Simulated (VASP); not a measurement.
# Al4Si in VASP: single point with PBE

Aim: the single point of Al4Si with PBE.

Everything below comes from runs of VASP 6.6.1. Logs are shortened: lines on timing, memory, paths and dates and some standing lists are left out, and cuts for length are marked.

## 1. The cell of the first run

The cell holds a slab with vacuum, 5 atoms: a = 2.857 Å, b = 2.857 Å, c = 25.332 Å, α = 90.00°, β = 90.00°, γ = 120.00°.

## 2. Single point, PBE

Contents of INCAR:

```
  PREC = Accurate
  ENCUT = 520
  EDIFF = 1E-7
  ISMEAR = -1
  SIGMA = 0.08
  LREAL = False
  LASPH = True
  NELM = 60
  ALGO = Normal
  ISIF = 2
  LWAVE = False
  LCHARG = False
  LDIPOL = True
  IDIPOL = 3
  DIPOL = 0.5 0.5 0.500
  GGA = PE
  NBANDS = 16
```

Contents of KPOINTS:

```
Automatic mesh
0
Gamma
  16 16 1
```

Contents of POSCAR:

```
Al4Si
1.0
    2.8574853682      0.0000000000      0.0000000000
   -1.4287426841      2.4746549198      0.0000000000
    0.0000000000      0.0000000000     25.3325000000
Si Al
1 4
Direct
    0.8333333333      0.1666666667      0.3137545030
    0.1666666667      0.8333333333      0.4073592054
    0.5000000000      0.5000000000      0.4999999998
    0.8333333333      0.1666666667      0.5926407961
    0.1666666667      0.8333333333      0.6862454957
```

Potentials or basis: VASP PAW PBE potentials, release 64 (Si, Al).

On the command line:

```sh
$ cat potpaw_PBE.64/Si/POTCAR potpaw_PBE.64/Al/POTCAR > POTCAR
$ mpirun -np 1 vasp_std > vasp.out
```

OUTCAR:

```text
PREC = Accurate
   ENCUT = 520
   EDIFF = 1E-7
   ISMEAR = -1
   LREAL = False
   LASPH = True
   NELM = 60
   ISIF = 2
   GGA = PE

 ion  position               nearest neighbor table
   1  0.833  0.167  0.314-   2 2.89   2 2.89   2 2.89
   2  0.167  0.833  0.407-   3 2.87   3 2.87   3 2.87   1 2.89   1 2.89   1 2.89
   3  0.500  0.500  0.500-   2 2.87   2 2.87   2 2.87   4 2.87   4 2.87   4 2.87
   4  0.833  0.167  0.593-   3 2.87   3 2.87   3 2.87   5 2.89   5 2.89   5 2.89
   5  0.167  0.833  0.686-   4 2.89   4 2.89   4 2.89

  LATTYP: Found a hexagonal cell.
 ALAT       =     2.8574853682
 C/A-ratio  =     8.8653122364

  Lattice vectors:

 A1 = (   2.8574853682,   0.0000000000,   0.0000000000)
 A2 = (  -1.4287426841,   2.4746549198,   0.0000000000)
 A3 = (   0.0000000000,   0.0000000000,  25.3325000000)

Analysis of symmetry for initial positions (statically):
=====================================================================
 Subroutine PRICEL returns:
 Original cell was already a primitive cell.

 Routine SETGRP: Setting up the symmetry group for a
 hexagonal supercell.

 Subroutine GETGRP returns: Found  6 space group operations
 (whereof  2 operations were pure point group operations)
 out of a pool of 24 trial point group operations.

The static configuration has the point symmetry C_1h.
 The point group associated with its full space group is C_3v.

Analysis of symmetry for dynamics (positions and initial velocities):
=====================================================================
 Subroutine PRICEL returns:
 Original cell was already a primitive cell.

 Routine SETGRP: Setting up the symmetry group for a
 hexagonal supercell.

 Subroutine GETGRP returns: Found  6 space group operations
 (whereof  2 operations were pure point group operations)
 out of a pool of 24 trial point group operations.

The dynamic configuration has the point symmetry C_1h.
 The point group associated with its full space group is C_3v.

 Subroutine INISYM returns: Found  6 space group operations
 (whereof  2 operations are pure point group operations),
 and found     1 'primitive' translations

----------------------------------------------------------------------------------------

                                     Primitive cell

  volume of cell :     179.1335

  direct lattice vectors                    reciprocal lattice vectors
     2.857485368  0.000000000  0.000000000     0.349958047  0.202048373  0.000000000
    -1.428742684  2.474654920  0.000000000     0.000000000  0.404096746  0.000000000
     0.000000000  0.000000000 25.332500000     0.000000000  0.000000000  0.039474983

  length of vectors
     2.857485368  2.857485368 25.332500000     0.404096746  0.404096746  0.039474983

  position of ions in fractional coordinates (direct lattice)
     0.833333333  0.166666667  0.313754503
     0.166666667  0.833333333  0.407359205
     0.500000000  0.500000000  0.500000000
     0.833333333  0.166666667  0.592640796
     0.166666667  0.833333333  0.686245496

  ion indices of the primitive-cell ions
   primitive index   ion index
                 1           1
                 2           2
                 3           3
                 4           4
                 5           5

----------------------------------------------------------------------------------------

 KPOINTS: Automatic mesh

Automatic generation of k-mesh.
 Grid dimensions read from file:
 generate k-points for:   16   16    1

 Generating k-lattice:

  Cartesian coordinates                     Fractional coordinates (reciprocal lattice)
     0.021872378  0.012628023  0.000000000     0.062500000  0.000000000  0.000000000
     0.000000000  0.025256047  0.000000000     0.000000000  0.062500000  0.000000000
     0.000000000  0.000000000  0.039474983     0.000000000  0.000000000  1.000000000

  Length of vectors
     0.025256047  0.025256047  0.039474983

  Shift w.r.t. Gamma in fractional coordinates (k-lattice)
     0.000000000  0.000000000  0.000000000

 Subroutine IBZKPT returns following result:
 ===========================================

 Found     30 irreducible k-points:

 Following reciprocal coordinates:
            Coordinates               Weight
  0.000000  0.000000  0.000000      1.000000
  0.062500  0.000000  0.000000      6.000000
  0.125000  0.000000  0.000000      6.000000
  0.187500  0.000000  0.000000      6.000000
  0.250000  0.000000  0.000000      6.000000
  0.312500  0.000000  0.000000      6.000000
[... 16 lines left out ...]
  0.187500  0.187500  0.000000      6.000000
  0.250000  0.187500  0.000000     12.000000
 [... further k-points ...]
   k-points           NKPTS =     30   k-points in BZ     NKDIM =     30   number of bands    NBANDS=     16
   number of dos      NEDOS =    301   number of ions     NIONS =      5
   total plane-waves  NPLWV = 110592
   dimension x,y,z NGX =    24 NGY =   24 NGZ =  192
   dimension x,y,z NGXF=    48 NGYF=   48 NGZF=  384
   ions per type =               1   4
   NGX,Y,Z   is equivalent  to a cutoff of  13.96, 13.96, 12.60 a.u.
   NGXF,Y,Z  is equivalent  to a cutoff of  27.93, 27.93, 25.20 a.u.
 SYSTEM =  unknown system
   PREC   = accura    normal or accurate (medium, high low for compatibility)
   ISTART =      0    job   : 0-new  1-cont  2-samecut
   ICHARG =      2    charge: 1-file 2-atom 10-const
   ISPIN  =      1    spin polarized calculation?
   LNONCOLLINEAR =      F non collinear calculations
   LSORBIT =      F    spin-orbit coupling
   LASPH  =      T    aspherical Exc in radial PAW
   ENCUT  =  520.0 eV  38.22 Ry    6.18 a.u.   5.31  5.31 47.10*2*pi/ulx,y,z
   NELM   =     60;   NELMIN=  2; NELMDL= -5     # of ELM steps
   EDIFF  = 0.1E-06   stopping-criterion for ELM
   LREAL  =      F    real-space projection
   EDIFFG = 0.1E-05   stopping-criterion for IOM
   NSW    =      0    number of steps for IOM
   IBRION =     -1    ionic relax: 0-MD 1-quasi-New 2-CG
   NFREE  =      0    steps in history (QN), initial steepest desc. (CG)
   ISIF   =      2    stress and relaxation
   ISYM   =      2    0-nonsym 1-usesym 2-fastsym
   POTIM  = 0.5000    time-step for ionic-motion
   TEBEG  =    0.0;   TEEND  =   0.0 temperature during run
   PSTRESS=    0.0 pullay stress
   NELECT =      16.0000    total number of electrons
   NUPDOWN=      -1.0000    fix difference up-down
   EMIN   =  10.00;   EMAX   =-10.00  energy-range for DOS
   EFERMI =   0.00;   METHOD = LEGACY
   ISMEAR =    -1;   SIGMA  =   0.08  broadening in eV -4-tet -1-fermi 0-gaus
   EFERMI_NEDOS =   21; number of points for ismear=-14 and -15
   IALGO  =     38    algorithm
   IMIX   =      4    mixing-type and parameters
     AMIX     =   0.40;   BMIX     =  1.00
     AMIX_MAG =   1.60;   BMIX_MAG =  1.00
  volume/ion in A,a.u.               =      35.83       241.77
  Fermi-wavevector in a.u.,A,eV,Ry     =   0.731795  1.382891  7.286239  0.535523
  Thomas-Fermi vector in A             =   1.824099
   LORBIT       =      0    0 simple, 1 ext, 2 COOP (PROOUT), +10 PAW based schemes
   GGA     = PE    functional components
   LHFCALC =     F    Hartree Fock is set to
   AEXX    =    0.0000 exact exchange contribution
   IVDW    =     0    specifies the selected vdW correction
   LEPSILON=     F    determine dielectric tensor
   LRPA    =     F    only Hartree local field effects (RPA)
 non-spin polarized calculation
  energy-cutoff  :      520.00
  volume of cell :      179.13
 maximum number of plane-waves:      4871
 NGX is ok and might be reduce to    24
   NGX = 11   NGY = 11   NGZ = 95

 dipolmoment           0.000000      0.000000      0.000636 electrons x Angstroem

 number of electron      16.0000000 magnetization

 dipolmoment           0.000000      0.000000     -0.017084 electrons x Angstroem

 Free energy of the ion-electron system (eV)
  ---------------------------------------------------
  ext. energy  EPLUGINS =         0.00000000
  ---------------------------------------------------
  free energy    TOTEN  =       -19.23007545 eV

  energy without entropy =      -19.18134445  energy(sigma->0) =      -19.20570995

 E-fermi :   1.4393     XC(G=0):  -5.4678

 val. band max:        1.4281358934   @ k =   0.3125   0.1250   0.0000
 cond. band min:       1.4557250718   @ k =   0.2500   0.1875   0.0000
 fundamental gap:      0.0275891785
 Fermi energy:         1.4392943253

 k-point     1 :       0.0000    0.0000    0.0000
  band No.  band energies     occupation
      1     -10.0212      2.00000
      2      -9.1581      2.00000
      3      -8.0744      2.00000
      4      -6.5112      2.00000
      5      -4.5419      2.00000
      6      -2.4474      2.00000
[... 8 lines left out ...]
     15       9.7793      0.00000
     16      10.0284      0.00000

 k-point     2 :       0.0625    0.0000    0.0000
  band No.  band energies     occupation
      1      -9.9285      2.00000
      2      -9.0642      2.00000
      3      -7.9811      2.00000
      4      -6.4186      2.00000
      5      -4.4498      2.00000
      6      -2.3595      2.00000
[... 8 lines left out ...]
     15       9.6068      0.00000
     16       9.7671      0.00000

 k-point     3 :       0.1250    0.0000    0.0000
  band No.  band energies     occupation
      1      -9.6510      2.00000
      2      -8.7830      2.00000
      3      -7.7016      2.00000
      4      -6.1411      2.00000
      5      -4.1742      2.00000
      6      -2.0962      2.00000
[... 8 lines left out ...]
     15       8.4510      0.00000
     16       8.7717      0.00000
[... 362 lines left out ...]
 k-point    23 :       0.1875    0.1875    0.0000
  band No.  band energies     occupation
      1      -7.5425      2.00000
      2      -6.6452      2.00000
      3      -5.5777      2.00000
      4      -4.0362      2.00000
      5      -2.1001      2.00000
      6      -0.1120      2.00000
[... 8 lines left out ...]
     15       5.7079      0.00000
     16       6.2863      0.00000

 k-point    24 :       0.2500    0.1875    0.0000
  band No.  band energies     occupation
      1      -6.6386      2.00000
      2      -5.7260      2.00000
      3      -4.6655      2.00000
      4      -3.1359      2.00000
      5      -1.2350      2.00000
      6       0.4151      1.99999
[... 8 lines left out ...]
     15       5.3503      0.00000
     16       5.7913      0.00000

 [... further k-points ...]

------------------------ aborting loop because EDIFF is reached ----------------------------------------

 vacuum level on the upper side and lower side of the slab       (xc-potential included)        -0.230         0.192

  FORCE on cell =-STRESS in cart. coord.  units (eV):
  Direction    XX          YY          ZZ          XY          YZ          ZX
  --------------------------------------------------------------------------------------
  -------------------------------------------------------------------------------------
  Total       -2.3389702     -2.3389702     -0.9919725     -0.0000000      0.0000000      0.0000000
  in kB      -20.9198498    -20.9198498     -8.8722443     -0.0000000      0.0000000      0.0000000
  external PRESSURE =     -16.9039813 kB  Pullay stress =       0.0000000 kB

 VOLUME and BASIS-vectors are now :
 -----------------------------------------------------------------------------
  energy-cutoff  :      520.00
  volume of cell :      179.13
      direct lattice vectors                 reciprocal lattice vectors
     2.857485368  0.000000000  0.000000000     0.349958047  0.202048373  0.000000000
    -1.428742684  2.474654920  0.000000000     0.000000000  0.404096746  0.000000000
     0.000000000  0.000000000 25.332500000     0.000000000  0.000000000  0.039474983

 POSITION                                       TOTAL-FORCE (eV/Angst)
 -----------------------------------------------------------------------------------
      2.14311      0.41244      7.94819         0.000000      0.000000      0.409954
     -0.71437      2.06221     10.31943         0.000000     -0.000000     -0.418631
      0.71437      1.23733     12.66625         0.000000     -0.000000      0.019369
      2.14311      0.41244     15.01307        -0.000000     -0.000000     -0.006166
     -0.71437      2.06221     17.38431         0.000000      0.000000     -0.004527
 -----------------------------------------------------------------------------------
    total drift:                                0.000000      0.000000      0.000011

  FREE ENERGIE OF THE ION-ELECTRON SYSTEM (eV)
  ---------------------------------------------------
  free  energy   TOTEN  =       -19.2300754486 eV

  energy  without entropy=      -19.1813444451  energy(sigma->0) =      -19.20570995

 vacuum level on the upper side and lower side of the slab         5.511         5.944
```

Run time: 5.2 min. Hardware: 1 thread of AMD EPYC 7R13, shared host; peak memory 0.34 GiB.

What came out:

| Item | Value |
| --- | --- |
| Free energy | -19.2301 eV |
| Largest force | 0.419 eV/Å |
| Band gap on the k mesh | zero (bands 8 and 9 overlap by 3.25 eV) |

Forces on the atoms (eV/Å):
```
Si   0.000  0.000  0.410
Al   0.000  0.000 -0.419
Al   0.000  0.000  0.019
Al   0.000  0.000 -0.006
Al   0.000  0.000 -0.005
```

The gap in the log of VASP goes by the Fermi energy; the results here count the filled bands.